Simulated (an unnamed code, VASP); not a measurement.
## WC in VASP and in the unnamed code

The input INCAR:

```
PREC = Accurate ; ENCUT = 600
EDIFF = 1E-6 ; ISMEAR = -1
SIGMA = 0.15 ; LREAL = F
LASPH = T ; NELM = 100
ALGO = Normal ; ISIF = 3
LWAVE = F ; LCHARG = F
GGA = CA ; IBRION = 2
NSW = 80 ; EDIFFG = -0.001
```

File KPOINTS:

```
regular mesh
0
Gamma
  16 16 12
```

POSCAR

```
WC
1.0
    2.8842797635      0.0000000000      0.0000000000
   -1.4421398818      2.4978595469      0.0000000000
    0.0000000000      0.0000000000      2.8121000680
W C
1 1
Direct
    0.0000000000      0.0000000000      0.0000000000
    0.6666666667      0.3333333333      0.5000000000
```

Input for the unnamed code:

```yaml
crystal:
  lattice:
    - [2.8842797635, 0.0, 0.0]
    - [-1.4421398818, 2.4978595469, 0.0]
    - [0.0, 0.0, 2.812100068]
  atoms:
    - { symbol: W, position: [0.0, 0.0, 0.0] }
    - { symbol: C, position: [0.6666666667, 0.3333333333, 0.5] }
basis:
  ecutwfc: 420
kpoints:
  mp_grid: { grid: [16, 16, 12] }
hamiltonian:
  xc: lda
  pseudopotentials: { kind: paw, paw: { folder: soft_1 } }
scf:
  occupations: { method: fermi_dirac, width: 0.15 }
output:
  forces: true
  stress: true
  eigenvalues: true
  write_density: true
  write_potential: true
  elf: true
  volumetric_format: npy
relax:
  adjacent_minimum: "off"
  f_tol: 0.001
  max_steps: 60
  cell: { stress_tol: 0.01 }
```

Alike in both runs: task relaxation of cell and atoms; functional LDA; k mesh 16 × 16 × 12; occupations fermi-dirac, width 0.15 eV; no spin polarisation.

```csv
,VASP,unnamed code
version,VASP 6.6.1,unnamed code
potentials or method,"VASP PAW LDA potentials, release 64 (W_sv, C), cutoff 600 eV","scalar-relativistic, plane waves, PAW"
valence electrons in the cell,18,18
```

The unnamed code gave:

| Quantity | Value |
| --- | --- |
| gap on the k mesh at the Fermi level, each at its own relaxed structure (eV) | none |
| relaxed volume (Å³/atom) | 10.13 |
| relaxed cell length with the largest relative difference (Å) | 2.812 |

Q: What did VASP give for the same quantities?

A: gap on the k mesh at the Fermi level, each at its own relaxed structure (eV): none; relaxed volume (Å³/atom): 10.19; relaxed cell length with the largest relative difference (Å): 2.817.

LDA's correlation is that of Perdew and Zunger in VASP and of Perdew and Wang (1992) in the unnamed code. A gap of «none» marks a metal or a gap that the smearing closes.

Neither program's run includes spin-orbit coupling.

How long it took:

|  | VASP | unnamed code |
| --- | --- | --- |
| wall time | not given | 10 s |
| run on | 1 core | 4 threads |
| processor | Intel Xeon 6975P-C (Granite Rapids) | Arm Neoverse V1 |
| launch command | `mpirun -np 1 vasp_std > vasp.out` | `dft run input.yaml --threads 4 --pin off --max-ram 10240MiB --backend cpu --events-out ev --progress --plain --runs-dir out` |

Each time is that of a single run on a host shared with other jobs, which can slow it. The unnamed code's time covers its whole relaxation, of 5 steps. The unnamed code was a development build. These times show the scale of the cost.
